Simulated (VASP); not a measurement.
A run of VASP 6.6.1 is set up as follows.

The input INCAR:

```
SYSTEM = Cu2SnO
PREC = Accurate
ENCUT = 600
EDIFF = 1E-6
ISMEAR = 0
SIGMA = 0.1
LREAL = .False.
LASPH = .True.
NELM = 120
ALGO = Normal
ISIF = 2
LWAVE = .False.
LCHARG = .False.
GGA = PE
NBANDS = 29
GGA_COMPAT = .False.
```

The input KPOINTS:

```
Automatic mesh
0
Gamma
  10 10 16
  0 0 0
```

POSCAR

```
Cu2SnO
1.0
    4.9402994536      0.0000000000      0.0000000000
    0.0000000000      4.9402994536      0.0000000000
    0.0000000000      0.0000000000      2.7434102136
Cu Sn O
2 1 1
Direct
    0.5000000000      0.0000000000      0.0000000000
    0.0000000000      0.5000000000      0.0000000000
    0.0000000000      0.0000000000      0.0000000000
    0.5000000000      0.5000000000      0.5000000000
```

Potentials or basis: VASP PAW PBE potentials, release 64 (Cu, Sn_d, O).

Command:

```bash
$ cat potpaw_PBE.64/Cu/POTCAR potpaw_PBE.64/Sn_d/POTCAR potpaw_PBE.64/O/POTCAR > POTCAR
$ mpirun -np 1 vasp_std > vasp.out
```

Task: Estimate the pressure.

Result: 0.1 GPa.

Task: Predict the band gap on the k mesh.

Result: Zero (bands 21 and 22 overlap by 0.79 eV).

Stress tensor (GPa, compression positive):
```
0.15 0.00 0.00
0.00 0.15 0.00
0.00 0.00 0.00
```

Caveat: spin-orbit coupling is left out, which moves the levels of the heavy elements. With open d or f shells a metallic result of PBE can be an artefact of self-interaction; +U or a hybrid may open a gap.

Timing: the PBE single point behind this (4 atoms in its input) took 12 min of wall time on one MPI rank of virtual AMD Turin. The host was shared with other jobs, which can slow a run.
